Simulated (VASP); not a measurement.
# Pr4O (P4/mmm) in VASP: relaxation of cell and atoms with PBE

Aim: the relaxation of cell and atoms of Pr4O with PBE.

Program: VASP 6.6.1. These are calculated values, not measurements. Logs are shortened: lines on timing, memory, paths and dates and some standing lists are left out, and cuts for length are marked.

## (1) The cell of the first run

The structure is tetragonal, space group P4/mmm (No. 123). Conventional cell: a = 6.528 Å, b = 6.528 Å, c = 3.292 Å, α = 90.00°, β = 90.00°, γ = 90.00°. Within 3.7 Å of Pr (site symmetry m2m) lie 2 O at 2.78 Å and 6 Pr at 3.17 to 3.36 Å. O (site symmetry 4/mmm) has 8 Pr at 2.78 Å and 2 O at 3.29 Å within 3.7 Å.

The cell was generated, and may not be a known phase.

## (2) Relaxation of cell and atoms, PBE

File INCAR:

```
  PREC = Accurate
  ENCUT = 600
  EDIFF = 1E-7
  ISMEAR = 0
  SIGMA = 0.1
  LREAL = False
  LASPH = True
  NELM = 200
  ALGO = Normal
  ISIF = 3
  LWAVE = False
  LCHARG = False
  GGA = PE
  IBRION = 2
  NSW = 100
  EDIFFG = -0.01
  GGA_COMPAT = False
  NELMIN = 4
  LMAXMIX = 6
```

File KPOINTS:

```
Automatic mesh
0
Gamma
  6 6 12
```

File POSCAR:

```
Pr4O
1.0
    6.5282586386      0.0000000000      0.0000000000
    0.0000000000      6.5282586386      0.0000000000
    0.0000000000      0.0000000000      3.2919306213
Pr O
4 1
Direct
    0.7427103164      0.7427103164      0.5000000000
    0.2572896836      0.2572896836      0.5000000000
    0.2572896836      0.7427103164      0.5000000000
    0.7427103164      0.2572896836      0.5000000000
    0.5000000000      0.5000000000      0.0000000000
```

Potentials or basis: VASP PAW PBE potentials, release 64 (Pr_3, O), 4f in core.

Started as:

```bash
cat potpaw_PBE.64/Pr_3/POTCAR potpaw_PBE.64/O/POTCAR > POTCAR
mpirun -np 1 vasp_std > vasp.out
```

OUTCAR:

```text
PREC = Accurate
   ENCUT = 600
   EDIFF = 1E-7
   ISMEAR = 0
   LREAL = False
   LASPH = True
   NELM = 200
   ISIF = 3
   GGA = PE
   IBRION = 2
   NSW = 100
   EDIFFG = -0.01
   NELMIN = 4

 ion  position               nearest neighbor table
   1  0.743  0.743  0.500-   5 2.78   5 2.78   3 3.17   4 3.17   3 3.36   4 3.36
   2  0.257  0.257  0.500-   5 2.78   5 2.78   3 3.17   4 3.17   3 3.36   4 3.36
   3  0.257  0.743  0.500-   5 2.78   5 2.78   1 3.17   2 3.17   2 3.36   1 3.36
   4  0.743  0.257  0.500-   5 2.78   5 2.78   1 3.17   2 3.17   2 3.36   1 3.36
   5  0.500  0.500  0.000-   1 2.78   2 2.78   3 2.78   4 2.78   1 2.78   2 2.78   3 2.78   4 2.78

  LATTYP: Found a simple tetragonal cell.
 ALAT       =     6.5282586386
 C/A-ratio  =     0.5042586092

  Lattice vectors:

 A1 = (   6.5282586386,   0.0000000000,   0.0000000000)
 A2 = (   0.0000000000,   6.5282586386,   0.0000000000)
 A3 = (   0.0000000000,   0.0000000000,   3.2919306213)

Analysis of symmetry for initial positions (statically):
=====================================================================
 Subroutine PRICEL returns:
 Original cell was already a primitive cell.

 Routine SETGRP: Setting up the symmetry group for a
 simple tetragonal supercell.

 Subroutine GETGRP returns: Found 16 space group operations
 (whereof 16 operations were pure point group operations)
 out of a pool of 16 trial point group operations.

The static configuration has the point symmetry D_4h.

Analysis of symmetry for dynamics (positions and initial velocities):
=====================================================================
 Subroutine PRICEL returns:
 Original cell was already a primitive cell.

 Routine SETGRP: Setting up the symmetry group for a
 simple tetragonal supercell.

 Subroutine GETGRP returns: Found 16 space group operations
 (whereof 16 operations were pure point group operations)
 out of a pool of 16 trial point group operations.

The dynamic configuration has the point symmetry D_4h.

 Subroutine INISYM returns: Found 16 space group operations
 (whereof 16 operations are pure point group operations),
 and found     1 'primitive' translations

----------------------------------------------------------------------------------------

                                     Primitive cell

  volume of cell :     140.2960

  direct lattice vectors                    reciprocal lattice vectors
     6.528258639  0.000000000  0.000000000     0.153180206  0.000000000  0.000000000
     0.000000000  6.528258639  0.000000000     0.000000000  0.153180206  0.000000000
     0.000000000  0.000000000  3.291930621     0.000000000  0.000000000  0.303773109

  length of vectors
     6.528258639  6.528258639  3.291930621     0.153180206  0.153180206  0.303773109

  position of ions in fractional coordinates (direct lattice)
     0.742710316  0.742710316  0.500000000
     0.257289684  0.257289684  0.500000000
     0.257289684  0.742710316  0.500000000
     0.742710316  0.257289684  0.500000000
     0.500000000  0.500000000  0.000000000

  ion indices of the primitive-cell ions
   primitive index   ion index
                 1           1
                 2           2
                 3           3
                 4           4
                 5           5

----------------------------------------------------------------------------------------

 KPOINTS: Automatic mesh

Automatic generation of k-mesh.
 Grid dimensions read from file:
 generate k-points for:    6    6   12

 Generating k-lattice:

  Cartesian coordinates                     Fractional coordinates (reciprocal lattice)
     0.025530034  0.000000000  0.000000000     0.166666667  0.000000000  0.000000000
     0.000000000  0.025530034  0.000000000     0.000000000  0.166666667  0.000000000
     0.000000000  0.000000000  0.025314426     0.000000000  0.000000000  0.083333333

  Length of vectors
     0.025530034  0.025530034  0.025314426

  Shift w.r.t. Gamma in fractional coordinates (k-lattice)
     0.000000000  0.000000000  0.000000000

 Subroutine IBZKPT returns following result:
 ===========================================

 Found     70 irreducible k-points:

 Following reciprocal coordinates:
            Coordinates               Weight
  0.000000  0.000000  0.000000      1.000000
  0.166667  0.000000  0.000000      4.000000
  0.333333  0.000000  0.000000      4.000000
  0.500000  0.000000  0.000000      2.000000
  0.166667  0.166667  0.000000      4.000000
  0.333333  0.166667  0.000000      8.000000
[... 16 lines left out ...]
  0.333333  0.000000  0.166667      8.000000
  0.500000  0.000000  0.166667      4.000000
 [... further k-points ...]
   k-points           NKPTS =     70   k-points in BZ     NKDIM =     70   number of bands    NBANDS=     30
   number of dos      NEDOS =    301   number of ions     NIONS =      5
   total plane-waves  NPLWV =  81648
   dimension x,y,z NGX =    54 NGY =   54 NGZ =   28
   dimension x,y,z NGXF=   108 NGYF=  108 NGZF=   56
   ions per type =               4   1
   NGX,Y,Z   is equivalent  to a cutoff of  13.75, 13.75, 14.14 a.u.
   NGXF,Y,Z  is equivalent  to a cutoff of  27.50, 27.50, 28.28 a.u.
 SYSTEM =  unknown system
   PREC   = accura    normal or accurate (medium, high low for compatibility)
   ISTART =      0    job   : 0-new  1-cont  2-samecut
   ICHARG =      2    charge: 1-file 2-atom 10-const
   ISPIN  =      1    spin polarized calculation?
   LNONCOLLINEAR =      F non collinear calculations
   LSORBIT =      F    spin-orbit coupling
   LASPH  =      T    aspherical Exc in radial PAW
   ENCUT  =  600.0 eV  44.10 Ry    6.64 a.u.  13.04 13.04  6.57*2*pi/ulx,y,z
   NELM   =    200;   NELMIN=  4; NELMDL= -5     # of ELM steps
   EDIFF  = 0.1E-06   stopping-criterion for ELM
   LREAL  =      F    real-space projection
   EDIFFG = -.1E-01   stopping-criterion for IOM
   NSW    =    100    number of steps for IOM
   IBRION =      2    ionic relax: 0-MD 1-quasi-New 2-CG
   NFREE  =      1    steps in history (QN), initial steepest desc. (CG)
   ISIF   =      3    stress and relaxation
   ISYM   =      2    0-nonsym 1-usesym 2-fastsym
   POTIM  = 0.5000    time-step for ionic-motion
   TEBEG  =    0.0;   TEEND  =   0.0 temperature during run
   PSTRESS=    0.0 pullay stress
   NELECT =      50.0000    total number of electrons
   NUPDOWN=      -1.0000    fix difference up-down
   EMIN   =  10.00;   EMAX   =-10.00  energy-range for DOS
   EFERMI =   0.00;   METHOD = LEGACY
   ISMEAR =     0;   SIGMA  =   0.10  broadening in eV -4-tet -1-fermi 0-gaus
   EFERMI_NEDOS =   21; number of points for ismear=-14 and -15
   IALGO  =     38    algorithm
   IMIX   =      4    mixing-type and parameters
     AMIX     =   0.40;   BMIX     =  1.00
     AMIX_MAG =   1.60;   BMIX_MAG =  1.00
  volume/ion in A,a.u.               =      28.06       189.35
  Fermi-wavevector in a.u.,A,eV,Ry     =   1.160690  2.193387 18.329797  1.347202
  Thomas-Fermi vector in A             =   2.297270
   LORBIT       =      0    0 simple, 1 ext, 2 COOP (PROOUT), +10 PAW based schemes
   GGA     = PE    functional components
   LHFCALC =     F    Hartree Fock is set to
   AEXX    =    0.0000 exact exchange contribution
   IVDW    =     0    specifies the selected vdW correction
   LEPSILON=     F    determine dielectric tensor
   LRPA    =     F    only Hartree local field effects (RPA)
 conjugate gradient relaxation of ions
 non-spin polarized calculation
 Gauss-broadening in eV      SIGMA  =   0.10
  energy-cutoff  :      600.00
  volume of cell :      140.30
 maximum number of plane-waves:      4713
 NGX is ok and might be reduce to    54
   NGX = 27   NGY = 27   NGZ = 13

--------------------------------------- Ionic step        1  -------------------------------------------

 number of electron      50.0000000 magnetization

 Free energy of the ion-electron system (eV)
  ---------------------------------------------------
  ext. energy  EPLUGINS =         0.00000000
  ---------------------------------------------------
  free energy    TOTEN  =       -25.87243864 eV

  energy without entropy =      -25.83887824  energy(sigma->0) =      -25.85565844

------------------------ aborting loop because EDIFF is reached ----------------------------------------

  FORCE on cell =-STRESS in cart. coord.  units (eV):
  Direction    XX          YY          ZZ          XY          YZ          ZX
  --------------------------------------------------------------------------------------
  -------------------------------------------------------------------------------------
  Total        0.1849448      0.1849448     -0.4449260      0.0000000      0.0000000      0.0000000
  in kB        2.1120655      2.1120655     -5.0810446      0.0000000      0.0000000      0.0000000
  external PRESSURE =      -0.2856379 kB  Pullay stress =       0.0000000 kB

 VOLUME and BASIS-vectors are now :
 -----------------------------------------------------------------------------
  energy-cutoff  :      600.00
  volume of cell :      140.30
      direct lattice vectors                 reciprocal lattice vectors
     6.528258639  0.000000000  0.000000000     0.153180206  0.000000000  0.000000000
     0.000000000  6.528258639  0.000000000     0.000000000  0.153180206  0.000000000
     0.000000000  0.000000000  3.291930621     0.000000000  0.000000000  0.303773109
[... 118 lines left out ...]
 POSITION                                       TOTAL-FORCE (eV/Angst)
 -----------------------------------------------------------------------------------
      4.86039      4.86039      1.63665        -0.012660     -0.012660     -0.000000
      1.68323      1.68323      1.63665         0.012660      0.012660      0.000000
      1.68323      4.86039      1.63665         0.012660     -0.012660      0.000000
      4.86039      1.68323      1.63665        -0.012660      0.012660     -0.000000
      3.27181      3.27181      0.00000         0.000000      0.000000      0.000000
 -----------------------------------------------------------------------------------
    total drift:                               -0.000000      0.000000     -0.000000

  FREE ENERGIE OF THE ION-ELECTRON SYSTEM (eV)
  ---------------------------------------------------
  free  energy   TOTEN  =       -25.8741906683 eV

  energy  without entropy=      -25.8408918614  energy(sigma->0) =      -25.85754126

--------------------------------------- Ionic step        5  -------------------------------------------

 number of electron      49.9999999 magnetization

 Free energy of the ion-electron system (eV)
  ---------------------------------------------------
  ext. energy  EPLUGINS =         0.00000000
  ---------------------------------------------------
  free energy    TOTEN  =       -25.87424164 eV

  energy without entropy =      -25.84099173  energy(sigma->0) =      -25.85761668

 E-fermi :   4.1156     XC(G=0):  -9.9700

 val. band max:        4.1139219010   @ k =   0.3333   0.0000   0.0000
 cond. band min:       4.1261657744   @ k =   0.1667   0.0000   0.3333
 fundamental gap:      0.0122438735
 Fermi energy:         4.1155906237

 k-point     1 :       0.0000    0.0000    0.0000
  band No.  band energies     occupation
      1     -32.6631      2.00000
      2     -32.4652      2.00000
      3     -32.4652      2.00000
      4     -32.2761      2.00000
      5     -16.2075      2.00000
      6     -15.4282      2.00000
[... 781 lines left out ...]
     29       5.3111      0.00000
     30       5.3233      0.00000

 [... further k-points ...]

------------------------ aborting loop because EDIFF is reached ----------------------------------------

  FORCE on cell =-STRESS in cart. coord.  units (eV):
  Direction    XX          YY          ZZ          XY          YZ          ZX
  --------------------------------------------------------------------------------------
  -------------------------------------------------------------------------------------
  Total        0.0131762      0.0131762      0.0000647      0.0000000     -0.0000000      0.0000000
  in kB        0.1505995      0.1505995      0.0007391      0.0000000     -0.0000000      0.0000000
  external PRESSURE =       0.1006460 kB  Pullay stress =       0.0000000 kB

 VOLUME and BASIS-vectors are now :
 -----------------------------------------------------------------------------
  energy-cutoff  :      600.00
  volume of cell :      140.18
      direct lattice vectors                 reciprocal lattice vectors
     6.544436776 -0.000000000  0.000000000     0.152801537  0.000000000  0.000000000
     0.000000000  6.544436776 -0.000000000    -0.000000000  0.152801537  0.000000000
     0.000000000 -0.000000000  3.272910835    -0.000000000  0.000000000  0.305538418

 POSITION                                       TOTAL-FORCE (eV/Angst)
 -----------------------------------------------------------------------------------
      4.86035      4.86035      1.63646        -0.005935     -0.005935      0.000000
      1.68409      1.68409      1.63646         0.005935      0.005935     -0.000000
      1.68409      4.86035      1.63646         0.005935     -0.005935      0.000000
      4.86035      1.68409      1.63646        -0.005935      0.005935     -0.000000
      3.27222      3.27222     -0.00000        -0.000000     -0.000000     -0.000000
 -----------------------------------------------------------------------------------
    total drift:                                0.000000      0.000000      0.000000

  FREE ENERGIE OF THE ION-ELECTRON SYSTEM (eV)
  ---------------------------------------------------
  free  energy   TOTEN  =       -25.8742416387 eV

  energy  without entropy=      -25.8409917291  energy(sigma->0) =      -25.85761668

 reached required accuracy - stopping structural energy minimisation
```

Wall time 19 min (1 thread of Intel Xeon 6975P-C (Granite Rapids), shared host); peak memory 0.46 GiB.

Results:

```
Free energy                           : -25.8742 eV
Relaxed volume                        : 28.04 Å³/atom
Relaxed cell                          : a = 6.544 Å, b = 6.544 Å, c = 3.273 Å, α = 90.00°, β = 90.00°, γ = 90.00°
Space group after relaxing (to 0.1 Å) : P4/mmm (No. 123)
Energy gained by relaxing             : 0.4 meV/atom
Ionic steps                           : 5
Pressure after relaxing               : 0.0 GPa
Largest force after relaxing          : 0.008 eV/Å
Band gap on the k mesh                : zero (bands 25 and 26 overlap by 1.75 eV)
```

Forces on the atoms (eV/Å):
```
Pr  -0.006 -0.006  0.000
Pr   0.006  0.006  0.000
Pr   0.006 -0.006  0.000
Pr  -0.006  0.006  0.000
O    0.000  0.000  0.000
```

Step by step:
```tsv
step	energy change (eV)	largest force (eV/Å)	pressure (GPa)	volume (Å³)
1	0.0000	0.0084	-0.03	140.30
2	-0.0016	0.0117	0.00	140.19
3	-0.0018	0.0184	0.00	140.16
4	-0.0018	0.0179	0.01	140.16
5	-0.0018	0.0084	0.01	140.18
```

Final structure:
```cif
data_structure
_symmetry_space_group_name_H-M 'P 1'
_symmetry_Int_Tables_number 1
_cell_length_a 6.5444
_cell_length_b 6.5444
_cell_length_c 3.2729
_cell_angle_alpha 90.000
_cell_angle_beta 90.000
_cell_angle_gamma 90.000
_cell_volume 140.18
loop_
_atom_site_label
_atom_site_type_symbol
_atom_site_fract_x
_atom_site_fract_y
_atom_site_fract_z
_atom_site_occupancy
Pr1 Pr 0.74267 0.74267 0.50000 1
Pr2 Pr 0.25733 0.25733 0.50000 1
Pr3 Pr 0.25733 0.74267 0.50000 1
Pr4 Pr 0.74267 0.25733 0.50000 1
O1 O 0.50000 0.50000 0.00000 1
```

Levels at points of the mesh, in eV from the Fermi level:
| k point | band 22 | band 23 | band 24 | band 25 | band 26 | band 27 | band 28 | band 29 |
| --- | --- | --- | --- | --- | --- | --- | --- | --- |
| (0.00, 0.00, 0.00) | -1.81 | -1.39 | -1.39 | -0.55 | -0.55 | -0.08 | -0.08 | 0.11 |
| (0.50, 0.00, 0.00) | -1.58 | -1.11 | -1.01 | -0.76 | -0.40 | -0.08 | 0.07 | 0.66 |
| (0.50, 0.50, 0.00) | -1.21 | -1.21 | -0.92 | -0.12 | 0.02 | 0.02 | 1.23 | 1.61 |
| (0.00, 0.00, 0.50) | -1.44 | -1.19 | -0.54 | 0.04 | 0.04 | 0.16 | 0.16 | 0.81 |
| (0.50, 0.00, 0.50) | -1.28 | -0.39 | -0.38 | -0.36 | 0.40 | 0.42 | 0.47 | 1.21 |
| (0.50, 0.50, 0.50) | -0.98 | -0.94 | -0.21 | 0.49 | 1.11 | 1.11 | 1.26 | 1.27 |

Caveat: spin-orbit coupling is left out, which moves the levels of the heavy elements; the 4f electrons are frozen in the core, so they carry no moment and show no levels; the run has no spin polarisation.
